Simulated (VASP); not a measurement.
The system is MgCd2O3.

```
Mg Cd O
1.0
     4.61763    0.00000    0.00000
    -2.30881    3.99898    0.00000
     0.00000    0.00000    5.50703
Mg Cd O
1 2 3
Direct
  0.00000 0.00000 0.50000
  0.33333 0.66667 0.23351
  0.66667 0.33333 0.76649
  0.33333 0.66667 0.72830
  0.66667 0.33333 0.27170
  0.00000 0.00000 0.00000
```

The cell was generated, and may not be a known phase.

| Property | Result |
| --- | --- |
| Program | VASP 6.6.1 |
| Task | relaxation of cell and atoms |
| Functional | PBE |
| Potentials or basis | VASP PAW PBE potentials, release 64 (Mg, Cd, O) |
| Cutoff | 600 eV |
| k mesh | 3 × 3 × 2 |
| Occupations | gaussian, width 0.15 eV |
| Spin | no spin polarisation |

At the start: pressure -18.6 GPa; volume 16.95 Å³/atom.

Q: How do energy, volume and symmetry change on relaxing?

A: Over 12 steps the energy falls by 693.4 meV/atom and the volume is 12.47 Å³/atom (-26.4 %); space group P-3m1 (No. 164, to 0.1 Å) before and after.

The path:
| step | energy change (eV) | largest force (eV/Å) | pressure (GPa) | volume (Å³) |
| --- | --- | --- | --- | --- |
| 1 | 0.0000 | 1.5533 | -18.55 | 101.69 |
| 2 | -2.9052 | 1.7458 | -4.09 | 75.40 |
| 3 | -3.0514 | 1.8558 | 4.72 | 70.26 |
| 4 | -3.6908 | 1.0344 | 5.71 | 69.79 |
| 5 | -3.9653 | 0.6662 | 10.24 | 69.03 |
| 6 | -4.0352 | 0.1738 | -6.98 | 78.87 |
| 7 | -4.1459 | 0.1099 | -0.57 | 74.25 |
| 8 | -4.1459 | 0.1160 | -0.39 | 74.15 |
| 9 | -4.1534 | 0.1215 | -0.12 | 74.27 |
| 10 | -4.1584 | 0.1591 | 0.42 | 74.46 |
| 11 | -4.1592 | 0.1425 | -0.23 | 75.12 |
| 12 | -4.1604 | 0.0152 | 0.04 | 74.83 |

Final structure:
```cif
data_structure
_symmetry_space_group_name_H-M 'P 1'
_symmetry_Int_Tables_number 1
_cell_length_a 4.4699
_cell_length_b 4.4699
_cell_length_c 4.3248
_cell_angle_alpha 90.000
_cell_angle_beta 90.000
_cell_angle_gamma 120.000
_cell_volume 74.83
loop_
_atom_site_label
_atom_site_type_symbol
_atom_site_fract_x
_atom_site_fract_y
_atom_site_fract_z
_atom_site_occupancy
Mg1 Mg 0.00000 0.00000 0.50000 1
Cd1 Cd 0.33333 0.66667 0.15364 1
Cd2 Cd 0.66667 0.33333 0.84636 1
O1 O 0.33333 0.66667 0.64871 1
O2 O 0.66667 0.33333 0.35129 1
O3 O 0.00000 0.00000 0.00000 1
```

Caveat: the k points lie up to 0.73 Å⁻¹ apart in the final cell; the volume moved by over 15 % at a fixed basis, so the end points are rough.

Timing: the PBE cell relaxation behind this (6 atoms in its input) needed 2.9 min of wall time on one MPI rank of Intel Xeon 8481C. Command: `mpirun -np 1 vasp_std > vasp.out`. The host was shared with other jobs, which can slow a run.
